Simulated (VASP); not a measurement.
A run of VASP 6.6.1 is set up as follows.

File INCAR:

```
ALGO = Normal
EDIFF = 1E-6
ENCUT = 520
GGA = PE
GGA_COMPAT = False
ISIF = 2
ISMEAR = 0
IVDW = 12
LASPH = True
LCHARG = False
LREAL = Auto
LWAVE = False
NBANDS = 383
NCORE = 4
NELM = 120
NELMDL = -8
PREC = Accurate
SIGMA = 0.03
```

File KPOINTS:

```
k-points
0
Gamma
  1 1 1
```

File POSCAR:

```
Zn36H6C3O37
1.0
    9.7500000000      0.0000000000      0.0000000000
    0.0000000000     10.4140000000      0.0000000000
    0.0000000000      0.0000000000     22.0673593120
Zn O C H
36 37 3 6
Direct
    0.1666666700      0.0000000000      0.1132895000
    0.0000000000      0.2500000000      0.1558045100
   -0.0004002500      0.0015022500      0.2428837600
    0.1661393100      0.2526898500      0.2816549400
    0.1673329200      0.0002532900      0.3739769100
    0.0003800300      0.2721678300      0.3977503400
    0.1666666700      0.5000000000      0.1132895000
    0.0000000000      0.7500000000      0.1558045100
   -0.0008829300      0.5037098200      0.2426671700
    0.1695259600      0.7536469500      0.2842192000
    0.1676338900      0.5045828900      0.3716790500
    0.0010959600      0.7713605800      0.3971377000
    0.5000000000      0.0000000000      0.1132895000
    0.3333333300      0.2500000000      0.1558045100
    0.3334014700      0.0020177800      0.2428118400
    0.5004063100      0.2534612900      0.2820536000
    0.4992382600     -0.0001316400      0.3740325000
    0.3332567600      0.2681875600      0.3966549800
    0.5000000000      0.5000000000      0.1132895000
    0.3333333300      0.7500000000      0.1558045100
    0.3343112200      0.5025490400      0.2426647600
    0.4980137500      0.7536799000      0.2833952300
    0.4987042600      0.5057904400      0.3751201600
    0.3348283800      0.7673073200      0.4125311300
    0.8333333300      0.0000000000      0.1132895000
    0.6666666700      0.2500000000      0.1558045100
    0.6669835000      0.0019721800      0.2428751000
    0.8332315000      0.2539884000      0.2822979000
    0.8330520800      0.0028438000      0.3748340600
    0.6656609800      0.2721819500      0.3980679500
    0.8333333300      0.5000000000      0.1132895000
    0.6666666700      0.7500000000      0.1558045100
    0.6664166600      0.5029219700      0.2432252900
    0.8330270800      0.7532281000      0.2823099900
    0.8328220000      0.5030110800      0.3756462100
    0.6644567300      0.7705144400      0.3982518000
    0.1666666700      0.1885000000      0.1132895000
    0.0000000000      0.4385000000      0.1558045100
   -0.0008226100      0.1914613600      0.2426451900
    0.1664066800      0.4429488100      0.2841390000
    0.1652391600      0.1916810100      0.3694010200
    0.0024232000      0.4479255600      0.4142945200
    0.1666666700      0.6885000000      0.1132895000
    0.0000000000      0.9385000000      0.1558045100
    0.0014287300      0.6929142600      0.2434344700
    0.1665023500      0.9436298100      0.2844521600
    0.1703630800      0.6943218300      0.3715805500
   -0.0000737400      0.9468094900      0.4136377900
    0.5000000000      0.1885000000      0.1132895000
    0.3333333300      0.4385000000      0.1558045100
    0.3335051600      0.1919157400      0.2427237600
    0.4999745100      0.4433372100      0.2856310100
    0.5009464400      0.1913457500      0.3696841200
    0.3312791800      0.4435516300      0.4133093000
    0.5000000000      0.6885000000      0.1132895000
    0.3333333300      0.9385000000      0.1558045100
    0.3330933400      0.6914495600      0.2424168400
    0.5002162200      0.9438132900      0.2843359600
    0.4974944700      0.6946119600      0.3696400400
    0.3330106700      0.9485110800      0.4131036900
    0.8333333300      0.1885000000      0.1132895000
    0.6666666700      0.4385000000      0.1558045100
    0.6670972700      0.1918724600      0.2427174200
    0.8334293100      0.4440176400      0.2857904500
    0.8331433100      0.1936774800      0.3704386500
    0.6652788700      0.4473797300      0.4150145200
    0.8333333300      0.6885000000      0.1132895000
    0.6666666700      0.9385000000      0.1558045100
    0.6659508600      0.6921905400      0.2429237000
    0.8332554500      0.9433659000      0.2851958600
    0.8330661800      0.6926146400      0.3705572200
    0.6666749600      0.9465952900      0.4135607300
    0.3805144400      0.6731304800      0.4919740500
    0.3154197500      0.5884770300      0.5191393000
    0.1627780800      0.5921315200      0.5247078200
    0.3926168700      0.4837895800      0.5508317500
    0.1300685800      0.5589095000      0.5696640900
    0.1155250300      0.5263423200      0.4911816100
    0.1243796400      0.6895805800      0.5164626800
    0.4936474800      0.4710559600      0.5300198200
    0.4056291700      0.5115688900      0.5987014600
    0.3344045200      0.3937454300      0.5500750900
```

Potentials or basis: VASP PAW PBE potentials, release 64 (Zn, O, C, H).

Run with:

```sh
$ cat potpaw_PBE.64/Zn/POTCAR potpaw_PBE.64/O/POTCAR potpaw_PBE.64/C/POTCAR potpaw_PBE.64/H/POTCAR > POTCAR
$ mpirun -np 4 vasp_gam > vasp.out
```

Question: What does it give for the largest force?

Answer: 1.585 eV/Å.

Question: What does it give for the band gap on the k mesh?

Answer: 0.70 eV.

Forces on the atoms (eV/Å):
```
Zn   0.004  1.116  1.098
Zn  -0.009 -0.811 -0.672
Zn  -0.002 -0.003 -0.025
Zn  -0.001  0.003  0.017
Zn  -0.006  0.008 -0.030
Zn   0.000 -0.041  0.034
Zn   0.006  1.151  1.090
Zn   0.030 -0.807 -0.580
Zn  -0.004 -0.009 -0.024
Zn  -0.003 -0.003  0.013
Zn  -0.002 -0.001 -0.021
Zn   0.002 -0.045  0.028
Zn  -0.002  1.117  1.097
Zn   0.005 -0.806 -0.674
Zn   0.000 -0.001 -0.026
Zn   0.001  0.000  0.017
Zn   0.005  0.007 -0.031
Zn   0.001 -0.048  0.030
Zn   0.005  1.147  1.086
Zn  -0.005 -0.794 -0.637
Zn  -0.001 -0.006 -0.023
Zn   0.003 -0.001  0.009
Zn  -0.003 -0.001 -0.024
Zn   0.006 -0.047  0.042
Zn  -0.002  1.125  1.090
Zn   0.005 -0.804 -0.669
Zn   0.001 -0.001 -0.026
Zn   0.001  0.000  0.019
Zn   0.000  0.008 -0.029
Zn   0.003 -0.045  0.030
Zn  -0.010  1.132  1.087
Zn  -0.023 -0.804 -0.606
Zn   0.000 -0.008 -0.026
Zn   0.001  0.000  0.020
Zn   0.002  0.000 -0.024
Zn   0.003 -0.045  0.033
O   -0.002 -0.506  0.075
O   -0.015  0.199 -0.576
O   -0.003 -0.002 -0.013
O    0.004  0.003  0.019
O   -0.002 -0.040 -0.014
O    0.009  0.072  0.085
O   -0.019 -0.537  0.052
O   -0.012  0.188 -0.630
O    0.006  0.009 -0.011
O    0.001  0.010  0.031
O    0.022 -0.018 -0.006
O    0.001  0.074  0.087
O    0.000 -0.510  0.071
O    0.009  0.176 -0.615
O   -0.002 -0.002 -0.015
O    0.000  0.012  0.032
O    0.004 -0.038 -0.015
O   -0.002  0.068  0.085
O    0.008 -0.536  0.050
O   -0.002  0.200 -0.646
O   -0.004  0.003 -0.017
O    0.000  0.009  0.039
O   -0.027 -0.017 -0.010
O   -0.003  0.057  0.071
O    0.000 -0.511  0.064
O    0.004  0.204 -0.543
O    0.004 -0.002 -0.017
O    0.001  0.010  0.032
O   -0.004 -0.034 -0.012
O   -0.003  0.068  0.089
O    0.014 -0.529  0.080
O    0.014  0.196 -0.631
O   -0.004  0.006 -0.013
O   -0.001  0.011  0.036
O   -0.006 -0.026 -0.011
O    0.002  0.071  0.086
O    0.198  0.280 -0.196
C   -0.185 -0.274  0.192
C   -0.009 -0.005  0.005
C    0.008 -0.008  0.002
H   -0.006 -0.007  0.020
H   -0.009 -0.014 -0.015
H   -0.009  0.022 -0.004
H    0.015 -0.003 -0.007
H    0.004  0.003  0.017
H   -0.008 -0.016 -0.001
```

Caveat: the k points lie up to 0.64 Å⁻¹ apart.

The PBE+D3(BJ) single point behind this (82 atoms in its input) took 25 min on 4 MPI ranks of AMD EPYC 7R43 (Zen 3). The host was shared with other jobs, which can slow a run.
